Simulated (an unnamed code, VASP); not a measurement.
## Two plane-wave programs on Zr

```
Zr
1.0
     3.35856    0.00000    0.00000
    -1.67928    2.90860    0.00000
     0.00000    0.00000    5.36095
Zr
2
Direct
  0.33333 0.66667 0.25000
  0.66667 0.33333 0.75000
```

Alike in both runs: task single point; functional PBE; k mesh 18 × 18 × 10; occupations fermi-dirac, width 0.05 eV; collinear spin.

|  | VASP | unnamed code |
| --- | --- | --- |
| version | VASP 6.6.1 | unnamed code |
| potentials or method | VASP PAW PBE potentials, release 64 (Zr_sv) | plane waves (420 eV) with PAW, scalar-relativistic |
| plane-wave cutoff (eV) | 520 | 420 |
| valence electrons in the cell | 24 | 24 |

```csv
,VASP,unnamed code,unnamed code less VASP
pressure (GPa),-8.7,-8.7,0.00
"traceless stress, the component that is largest in VASP (GPa)",-0.21,-0.21,0.000
net moment per atom (μB),0.00,0.00,0.000
```

With one functional, cell and mesh, what is left measures potentials, basis and numerics. The unnamed code's warnings: seeded moment not kept.
